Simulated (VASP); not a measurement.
Here is a VASP 6.6.1 calculation.

File INCAR:

```
SYSTEM = ZrGa3
  PREC = Accurate
  ENCUT = 520
  EDIFF = 1E-8
  ISMEAR = -1
  SIGMA = 0.03
  LREAL = .False.
  LASPH = .True.
  NELM = 60
  ALGO = Normal
  ISIF = 2
  LWAVE = .False.
  LCHARG = .False.
  GGA = CA
  LEFG = .True.
  NBANDS = 34
```

KPOINTS

```
regular mesh
0
Gamma
  12 12 12
  0 0 0
```

POSCAR

```
ZrGa3
1.0
   -2.0244412589      2.0244412589      4.4501001635
    2.0244412589     -2.0244412589      4.4501001635
    2.0244412589      2.0244412589     -4.4501001635
Zr Ga
1 3
Direct
    0.0000000000      0.0000000000      0.0000000000
    0.5000000000      0.5000000000      0.0000000000
    0.7500000000      0.2500000000      0.5000000000
    0.2500000000      0.7500000000      0.5000000000
```

Potentials or basis: VASP PAW LDA potentials, release 64 (Zr_sv, Ga_d).

The run is started by

```sh
$ cat potpaw_LDA.64/Zr_sv/POTCAR potpaw_LDA.64/Ga_d/POTCAR > POTCAR
$ mpirun -np 1 vasp_std > vasp.out
```

Predict the pressure.

-9.8 GPa.

Predict the band gap on the k mesh.

zero (an odd number of electrons rules out a gap without spin polarisation).

Electric field gradients, principal values (V/Å²):
```
atom    least   middle  greatest (by size)
1 Zr   21.977   21.978             -43.955
2 Ga  -46.846  -46.852              93.698
3 Ga   22.149   22.155             -44.304
4 Ga   22.149   22.155             -44.304
```

Caveat: the stress differs along the axes, from -13 to -4 GPa; without QUAD_EFG the Cq values of the log hold for a quadrupole moment of 1 mb, not for the nuclei.

Cost: the VASP run behind this (4 atoms in its input) took 16 min (wall time) on one MPI rank of AMD EPYC (Zen 3). The host was shared, so the time is rough.
